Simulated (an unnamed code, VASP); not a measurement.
# One calculation of SnS, two programs

```
CELL_PARAMETERS angstrom
11.09675 0.00000 0.00000
0.00000 4.10394 0.00000
0.00000 0.00000 4.23154
ATOMIC_POSITIONS crystal
Sn 0.11858 0.25000 0.11017
Sn 0.38142 0.75000 0.61017
Sn 0.61858 0.25000 0.38983
Sn 0.88142 0.75000 0.88983
S 0.85335 0.25000 0.47475
S 0.64665 0.75000 0.97475
S 0.35335 0.25000 0.02525
S 0.14665 0.75000 0.52525
```

Change from the starting cell: strain +0.0300 x Voigt [0, 1, 0, 0, 0, 0], atoms carried along.

Alike in both runs: task single point; functional PBEsol; k mesh 4 × 8 × 6; occupations gaussian, width 0.05 eV; no spin polarisation.

|  | VASP | unnamed code |
| --- | --- | --- |
| version | VASP 6.6.1 | unnamed code |
| potentials or method | VASP PAW PBE potentials, release 64 (Sn_d, S) | scalar-relativistic, plane waves, PAW |
| plane-wave cutoff (eV) | 500 | 420 |
| valence electrons in the cell | 80 | 80 |

The unnamed code gave:

```
gap on the k mesh at the Fermi level (eV)                     : 1.04
least direct gap on the mesh (eV)                             : 1.07
pressure (GPa)                                                : -1.8
traceless stress, the component that is largest in VASP (GPa) : -1.14
rms of the force components (eV/Å)                            : 0.064
```

Q: Which values does VASP return?

A: gap on the k mesh at the Fermi level (eV): 1.03; least direct gap on the mesh (eV): 1.06; pressure (GPa): -1.8; traceless stress, the component that is largest in VASP (GPa): -1.14; rms of the force components (eV/Å): 0.059.

VASP's potentials were made for PBE, not for PBEsol. Atom by atom the forces differ by 0.005 eV/Å (rms over components).

How long it took:

- unnamed code: 6 s of wall time on 2 threads of an AMD EPYC 9R45 (Zen 5), started by `dft run input.yaml --threads 2 --pin off --max-ram 5120MiB --backend cpu --events-out ev --progress --plain --runs-dir out`.

Each run was timed once on a shared host, so it is rough. A run may also have computed things that aren't shown. The unnamed code was a development build.
